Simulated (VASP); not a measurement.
A run of VASP 6.6.1 is set up as follows.

Contents of INCAR:

```
  PREC = Accurate
  ENCUT = 520
  EDIFF = 1E-6
  ISMEAR = 0
  SIGMA = 0.1
  LREAL = F
  LASPH = T
  NELM = 80
  ALGO = Normal
  ISIF = 2
  LWAVE = F
  LCHARG = F
  GGA = PE
  NBANDS = 39
```

KPOINTS

```
Automatic mesh
0
Gamma
  10 10 8
```

POSCAR

```
Ti4C3
1.0
    5.5932765883     -1.5508179621      0.0027107377
    5.5932765883      1.5508179621      0.0027107377
   -2.4265980826      0.0000000000      4.6725114740
Ti C
4 3
Direct
    0.1315898463      0.1315898463      0.4596541114
    0.8684101537      0.8684101537      0.5403458886
    0.3713629972      0.3713629972      0.0252517821
    0.6286370028      0.6286370028      0.9747482179
    0.2621220403      0.2621220403      0.2662528973
    0.7378779597      0.7378779597      0.7337471027
    0.0000000000      0.0000000000      0.0000000000
```

Potentials or basis: VASP PAW PBE potentials, release 64 (Ti_sv, C).

The run is started by

```bash
$ cat potpaw_PBE.64/Ti_sv/POTCAR potpaw_PBE.64/C/POTCAR > POTCAR
$ mpirun -np 1 vasp_std > vasp.out
```

Question: Estimate the pressure.

Answer: 0.2 GPa.

Question: Predict the largest force.

Answer: 0.018 eV/Å.

Question: Estimate the band gap on the k mesh.

Answer: Zero (bands 30 and 31 overlap by 0.79 eV).

Forces in eV/Å, atoms in the order of the input:
```
Ti  -0.018  0.000 -0.003
Ti   0.018  0.000  0.003
Ti   0.002  0.000  0.007
Ti  -0.002  0.000 -0.007
C    0.002  0.000 -0.003
C   -0.002  0.000  0.003
C    0.000  0.000  0.000
```

The PBE single point behind this (7 atoms in its input) took 35 min of wall time on one MPI rank of AMD EPYC (Zen 3). The host was shared with other jobs, which can slow a run.
